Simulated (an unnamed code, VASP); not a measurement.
# One calculation of Ga2AsP, two programs

```
CELL_PARAMETERS angstrom
3.97599 0.00000 0.00000
0.00000 3.97599 0.00000
0.00000 0.00000 5.62547
ATOMIC_POSITIONS crystal
Ga 0.50000 0.00000 0.74095
Ga 0.00000 0.50000 0.25905
P 0.50000 0.50000 0.50000
As 0.00000 0.00000 0.00000
```

Alike in both runs: functional PBE; k mesh 8 × 8 × 6; occupations gaussian, width 0.02 eV; no spin polarisation.

The unnamed code relaxed the structure, and its values are those at the end. VASP's run is a single point on that final structure, the one shown.

```csv
,VASP,unnamed code
version,VASP 6.6.1,unnamed code
potentials or method,"VASP PAW PBE potentials, release 64 (Ga_d, P, As), cutoff 520 eV","scalar-relativistic, plane waves, PAW"
valence electrons in the cell,36,46
```

```csv
,VASP,unnamed code,unnamed code less VASP
gap on the k mesh at the Fermi level (eV),0.81,0.81,+0.001
least direct gap on the mesh (eV),0.81,0.81,+0.001
pressure (GPa),0.1,0.0,-0.10
rms of the force components (eV/Å),0.006,0.000,-0.0059
```

VASP's potentials hold 36 valence electrons a cell and the unnamed code's 46, so a difference there can come from the potentials and not from the codes.

Time and hardware:

- unnamed code: 82 s of wall time on 1 thread of an AMD EPYC 7R43 (Zen 3), started by `dft run input.yaml --threads 1 --pin off --max-ram 2560MiB --backend cpu --events-out ev --progress --plain --runs-dir out`.

Each time is that of a single run on a shared host, so it is rough. The unnamed code's time covers its whole relaxation, of 4 steps. The unnamed code was a development build. These times show the scale of the cost.
